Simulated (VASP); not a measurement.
# BaO (Fm-3m) in VASP: single point with HSE06

Aim: the single point of BaO with HSE06.

All numbers are computed with VASP 6.6.1; they aren't measurements. Logs are shortened: lines on timing, memory, paths and dates and some standing lists are left out, and cuts for length are marked.

**1. The cell of the first run**

It takes space group Fm-3m (No. 225, cubic). The conventional cell has a = 5.544 Å, b = 5.544 Å, c = 5.544 Å, α = 90.00°, β = 90.00°, γ = 90.00°. Within 3.7 Å of Ba (site symmetry m-3m) lie 6 O at 2.77 Å. Within 3.7 Å of O (site symmetry m-3m) lie 6 Ba at 2.77 Å.

**2. Single point, HSE06, non-collinear spin, zero start, spin-orbit coupling**

The input, POSCAR:

```
BaO
1.0
    0.0000000000      2.7719428467      2.7719428467
    2.7719428467      0.0000000000      2.7719428467
    2.7719428467      2.7719428467      0.0000000000
Ba O
1 1
Direct
    0.0000000000      0.0000000000      0.0000000000
    0.5000000000      0.5000000000      0.5000000000
```

The input, INCAR.step1:

```
PREC = Accurate ; ENCUT = 520
EDIFF = 1E-5 ; ISMEAR = 0
SIGMA = 0.01 ; LREAL = F
LASPH = T ; NELM = 200
ALGO = Normal ; ISIF = 2
LWAVE = T ; LCHARG = F
MAGMOM = 0 0 0 0 0 0 ; LORBIT = 11
LSORBIT = T ; GGA_COMPAT = F
LORBMOM = T ; GGA = PE
NBANDS = 28
```

The input, INCAR.step2:

```
PREC = Accurate ; ENCUT = 520
EDIFF = 1E-6 ; ISMEAR = 0
SIGMA = 0.01 ; LREAL = F
LASPH = T ; NELM = 200
ALGO = Normal ; ISIF = 2
LWAVE = F ; LCHARG = F
MAGMOM = 0 0 0 0 0 0 ; LORBIT = 11
LSORBIT = T ; GGA_COMPAT = F
LORBMOM = T ; GGA = PE
LHFCALC = T ; HFSCREEN = 0.2079
PRECFOCK = Normal ; ISTART = 1
NBANDS = 28
```

The input, KPOINTS:

```
regular mesh
0
Gamma
  4 4 4
```

Potentials or basis: VASP PAW PBE potentials, release 64 (Ba_sv, O).

Command:

```
$ cat potpaw_PBE.64/Ba_sv/POTCAR potpaw_PBE.64/O/POTCAR > POTCAR
$ cp INCAR.step1 INCAR
$ mpirun -np 1 vasp_ncl > vasp.out
$ cp INCAR.step2 INCAR
$ mpirun -np 1 vasp_ncl > vasp.out
```

OUTCAR:

```text
PREC = Accurate
   ENCUT = 520
   EDIFF = 1E-6
   ISMEAR = 0
   LREAL = F
   LASPH = T
   NELM = 200
   ISIF = 2
   LORBIT = 11
   LSORBIT = T
   GGA = PE
   LHFCALC = T
   HFSCREEN = 0.2079
   PRECFOCK = Normal
   ISTART = 1

 ion  position               nearest neighbor table
   1  0.000  0.000  0.000-   2 2.77   2 2.77   2 2.77   2 2.77   2 2.77   2 2.77
   2  0.500  0.500  0.500-   1 2.77   1 2.77   1 2.77   1 2.77   1 2.77   1 2.77

  LATTYP: Found a face centered cubic cell.
 ALAT       =     5.5438856934

  Lattice vectors:

 A1 = (   0.0000000000,   2.7719428467,   2.7719428467)
 A2 = (   2.7719428467,   0.0000000000,   2.7719428467)
 A3 = (   2.7719428467,   2.7719428467,   0.0000000000)

Analysis of symmetry for initial positions (statically):
=====================================================================
 Subroutine PRICEL returns:
 Original cell was already a primitive cell.

 Routine SETGRP: Setting up the symmetry group for a
 face centered cubic supercell.

 Subroutine GETGRP returns: Found 48 space group operations
 (whereof 48 operations were pure point group operations)
 out of a pool of 48 trial point group operations.

The static configuration has the point symmetry O_h .

Analysis of symmetry for dynamics (positions and initial velocities):
=====================================================================
 Subroutine PRICEL returns:
 Original cell was already a primitive cell.

 Routine SETGRP: Setting up the symmetry group for a
 face centered cubic supercell.

 Subroutine GETGRP returns: Found 48 space group operations
 (whereof 48 operations were pure point group operations)
 out of a pool of 48 trial point group operations.

The dynamic configuration has the point symmetry O_h .

Analysis of structural, dynamic, and magnetic symmetry:
=====================================================================
 Subroutine PRICEL returns:
 Original cell was already a primitive cell.

 Routine SETGRP: Setting up the symmetry group for a
 face centered cubic supercell.

 Subroutine GETGRP returns: Found 48 space group operations
 (whereof 48 operations were pure point group operations)
 out of a pool of 48 trial point group operations.

The overall configuration has the point symmetry O_h .

 Subroutine INISYM returns: Found 48 space group operations
 (whereof 48 operations are pure point group operations),
 and found     1 'primitive' translations

----------------------------------------------------------------------------------------

                                     Primitive cell

  volume of cell :      42.5974

  direct lattice vectors                    reciprocal lattice vectors
     0.000000000  2.771942847  2.771942847    -0.180378899  0.180378899  0.180378899
     2.771942847  0.000000000  2.771942847     0.180378899 -0.180378899  0.180378899
     2.771942847  2.771942847  0.000000000     0.180378899  0.180378899 -0.180378899

  length of vectors
     3.920119168  3.920119168  3.920119168     0.312425418  0.312425418  0.312425418

  position of ions in fractional coordinates (direct lattice)
     0.000000000  0.000000000  0.000000000
     0.500000000  0.500000000  0.500000000

  ion indices of the primitive-cell ions
   primitive index   ion index
                 1           1
                 2           2

----------------------------------------------------------------------------------------

 KPOINTS: regular mesh

Automatic generation of k-mesh.
 Grid dimensions read from file:
 generate k-points for:    4    4    4

 Generating k-lattice:

  Cartesian coordinates                     Fractional coordinates (reciprocal lattice)
    -0.045094725  0.045094725  0.045094725     0.250000000  0.000000000  0.000000000
     0.045094725 -0.045094725  0.045094725     0.000000000  0.250000000  0.000000000
     0.045094725  0.045094725 -0.045094725     0.000000000  0.000000000  0.250000000

  Length of vectors
     0.078106355  0.078106355  0.078106355

  Shift w.r.t. Gamma in fractional coordinates (k-lattice)
     0.000000000  0.000000000  0.000000000

 Subroutine IBZKPT returns following result:
 ===========================================

 Found      8 irreducible k-points:

 Following reciprocal coordinates:
            Coordinates               Weight
  0.000000  0.000000  0.000000      1.000000
  0.250000  0.000000  0.000000      8.000000
[... 42 lines left out ...]
   IMIX   =      1    mixing-type and parameters
     AMIX     =   0.40;   BMIX     =  1.00
     AMIX_MAG =   1.60;   BMIX_MAG =  1.00
  volume/ion in A,a.u.               =      21.30       143.73
  Fermi-wavevector in a.u.,A,eV,Ry     =   1.181192  2.232130 18.983051  1.395215
  Thomas-Fermi vector in A             =   2.317470
   LORBIT       =     11    0 simple, 1 ext, 2 COOP (PROOUT), +10 PAW based schemes
   GGA     = PE    functional components
   LHFCALC =     T    Hartree Fock is set to
   PRECFOCK=normal    Normal, Fast or Accurate (Low or Medium for compatibility)
   ENCUT4O =  -1.0   cutoff for four orbital integrals eV
   NKREDX  =     1    reduce k-point grid by
   NKREDY  =     1    reduce k-point grid by
   NKREDZ  =     1    reduce k-point grid by
   AEXX    =    0.2500 exact exchange contribution
   HFSCREEN=    0.2079 screening length (either q_TF or 0.3 A-1)
   HFSCREENC=   0.2079 screening length for correlation (either q_TF or 0.3 A-1)
   ENCUTFOCK=  -1.0 apply spherical cutoff to Coloumb kernel
   IVDW    =     0    specifies the selected vdW correction
   LEPSILON=     F    determine dielectric tensor
   LRPA    =     F    only Hartree local field effects (RPA)
 Gauss-broadening in eV      SIGMA  =   0.01
  energy-cutoff  :      520.00
  volume of cell :       42.60
 maximum number of plane-waves:      2348
 NGX is ok and might be reduce to    30

 number of electron      15.9999999 magnetization      -0.0000000     -0.0000000      0.0000000

 number of electron      15.9999999 magnetization       0.0000000      0.0000000     -0.0000000

 number of electron      15.9999999 magnetization       0.0000000      0.0000000      0.0000000

 number of electron      15.9999999 magnetization      -0.0000000     -0.0000000     -0.0000000

 Free energy of the ion-electron system (eV)
  ---------------------------------------------------
  ext. energy  EPLUGINS =         0.00000000
  ---------------------------------------------------
  free energy    TOTEN  =       -14.05071100 eV

  energy without entropy =      -14.05071100  energy(sigma->0) =      -14.05071100

 E-fermi :   1.0303     XC(G=0):  -7.9463

 val. band max:        0.9693969632   @ k =   0.5000   0.5000   0.0000
 cond. band min:       4.1616698946   @ k =   0.5000   0.5000   0.0000
 fundamental gap:      3.1922729314
 Fermi energy:         1.0302956481

 k-point     1 :       0.0000    0.0000    0.0000
  band No.  band energies     occupation
      1     -26.5018      1.00000
      2     -26.5018      1.00000
      3     -15.5979      1.00000
      4     -15.5979      1.00000
      5     -11.3535      1.00000
      6     -11.3535      1.00000
[... 237 lines left out ...]
     27      14.3925      0.00000
     28      14.3925      0.00000

------------------------ aborting loop because EDIFF is reached ----------------------------------------

  FORCE on cell =-STRESS in cart. coord.  units (eV):
  Direction    XX          YY          ZZ          XY          YZ          ZX
  --------------------------------------------------------------------------------------
  -------------------------------------------------------------------------------------
  Total        0.2897872      0.2897872      0.2897872     -0.0000000     -0.0000000      0.0000000
  in kB       10.8995107     10.8995107     10.8995107     -0.0000000     -0.0000000      0.0000000
  external PRESSURE =      10.8995107 kB  Pullay stress =       0.0000000 kB

 VOLUME and BASIS-vectors are now :
 -----------------------------------------------------------------------------
  energy-cutoff  :      520.00
  volume of cell :       42.60
      direct lattice vectors                 reciprocal lattice vectors
     0.000000000  2.771942847  2.771942847    -0.180378899  0.180378899  0.180378899
     2.771942847  0.000000000  2.771942847     0.180378899 -0.180378899  0.180378899
     2.771942847  2.771942847  0.000000000     0.180378899  0.180378899 -0.180378899

 POSITION                                       TOTAL-FORCE (eV/Angst)
 -----------------------------------------------------------------------------------
      0.00000      0.00000      0.00000        -0.000000     -0.000000      0.000000
      2.77194      2.77194      2.77194         0.000000      0.000000     -0.000000
 -----------------------------------------------------------------------------------
    total drift:                                0.000000      0.000000     -0.000000

  FREE ENERGIE OF THE ION-ELECTRON SYSTEM (eV)
  ---------------------------------------------------
  free  energy   TOTEN  =       -14.0507109959 eV

  energy  without entropy=      -14.0507109959  energy(sigma->0) =      -14.05071100

 orbital moment (x)

 # of ion     p       d       tot
 ----------------------------------------
  1         0.000  -0.000  -0.000
  2        -0.000   0.000  -0.000
 ----------------------------------------
           -0.000  -0.000  -0.000

 orbital moment (y)

 # of ion     p       d       tot
 ----------------------------------------
  1         0.000  -0.000  -0.000
  2        -0.000   0.000  -0.000
 ----------------------------------------
           -0.000  -0.000  -0.000

 orbital moment (z)

 # of ion     p       d       tot
 ----------------------------------------
  1         0.000  -0.000  -0.000
  2        -0.000   0.000  -0.000
 ----------------------------------------
            0.000  -0.000  -0.000

 Spin-Orbit-Coupling matrix elements

 Ion:    1  E_soc:     -0.3845772
 l=   1
     0.0000000    -0.0639521    -0.0639521
    -0.0639521     0.0000000    -0.0639521
    -0.0639521    -0.0639521     0.0000000
 l=   2
     0.0000000    -0.0000065     0.0000000    -0.0000065    -0.0001376
    -0.0000065     0.0000000    -0.0001032    -0.0000065    -0.0000344
     0.0000000    -0.0001032     0.0000000    -0.0001032     0.0000000
    -0.0000065    -0.0000065    -0.0001032     0.0000000    -0.0000344
    -0.0001376    -0.0000344     0.0000000    -0.0000344     0.0000000
 l=   3
     0.0000000     0.0000000     0.0000000     0.0000000     0.0000000     0.0000000     0.0000000
     0.0000000     0.0000000     0.0000000     0.0000000     0.0000000     0.0000000     0.0000000
     0.0000000     0.0000000     0.0000000     0.0000000     0.0000000     0.0000000     0.0000000
     0.0000000     0.0000000     0.0000000     0.0000000     0.0000000     0.0000000     0.0000000
     0.0000000     0.0000000     0.0000000     0.0000000     0.0000000     0.0000000     0.0000000
     0.0000000     0.0000000     0.0000000     0.0000000     0.0000000     0.0000000     0.0000000
     0.0000000     0.0000000     0.0000000     0.0000000     0.0000000     0.0000000     0.0000000

 Ion:    2  E_soc:     -0.0005395
 l=   1
     0.0000000    -0.0000899    -0.0000899
    -0.0000899     0.0000000    -0.0000899
    -0.0000899    -0.0000899     0.0000000
 l=   2
     0.0000000     0.0000000     0.0000000     0.0000000     0.0000000
     0.0000000     0.0000000     0.0000000     0.0000000     0.0000000
     0.0000000     0.0000000     0.0000000     0.0000000     0.0000000
     0.0000000     0.0000000     0.0000000     0.0000000     0.0000000
     0.0000000     0.0000000     0.0000000     0.0000000     0.0000000
 l=   3
     0.0000000     0.0000000     0.0000000     0.0000000     0.0000000     0.0000000     0.0000000
     0.0000000     0.0000000     0.0000000     0.0000000     0.0000000     0.0000000     0.0000000
     0.0000000     0.0000000     0.0000000     0.0000000     0.0000000     0.0000000     0.0000000
     0.0000000     0.0000000     0.0000000     0.0000000     0.0000000     0.0000000     0.0000000
     0.0000000     0.0000000     0.0000000     0.0000000     0.0000000     0.0000000     0.0000000
     0.0000000     0.0000000     0.0000000     0.0000000     0.0000000     0.0000000     0.0000000
     0.0000000     0.0000000     0.0000000     0.0000000     0.0000000     0.0000000     0.0000000

 total charge

# of ion       s       p       d       tot
------------------------------------------
    1        2.013   5.633   0.298   7.944
    2        1.560   3.413   0.000   4.973
--------------------------------------------------
tot          3.573   9.046   0.298  12.917

 magnetization (x)

# of ion       s       p       d       tot
------------------------------------------
    1        0.000   0.000   0.000   0.000
    2       -0.000  -0.000   0.000  -0.000
--------------------------------------------------
tot         -0.000  -0.000   0.000  -0.000

 magnetization (y)

# of ion       s       p       d       tot
------------------------------------------
    1        0.000   0.000  -0.000  -0.000
    2        0.000   0.000   0.000   0.000
--------------------------------------------------
tot          0.000   0.000  -0.000  -0.000

 magnetization (z)

# of ion       s       p       d       tot
------------------------------------------
    1        0.000   0.000  -0.000  -0.000
    2       -0.000  -0.000   0.000  -0.000
--------------------------------------------------
tot         -0.000  -0.000  -0.000  -0.000
```

Wall time 31 min (1 thread of Oxide Virtual Turin-like, shared host); peak memory 0.36 GiB.

Results:

* Free energy: -14.0507 eV
* Pressure: 1.1 GPa
* Net moment: 0.00 μB per cell
* Valence electrons inside the program's atomic spheres: Ba 7.94; O 4.97

Moments on the atoms (μB; x, y, z):
```
Ba  0.00 0.00 0.00
O   0.00 0.00 0.00
```

Caveat: the k points lie up to 0.49 Å⁻¹ apart; the PAW data sets were made with another functional, which shifts forces and pressure a little.
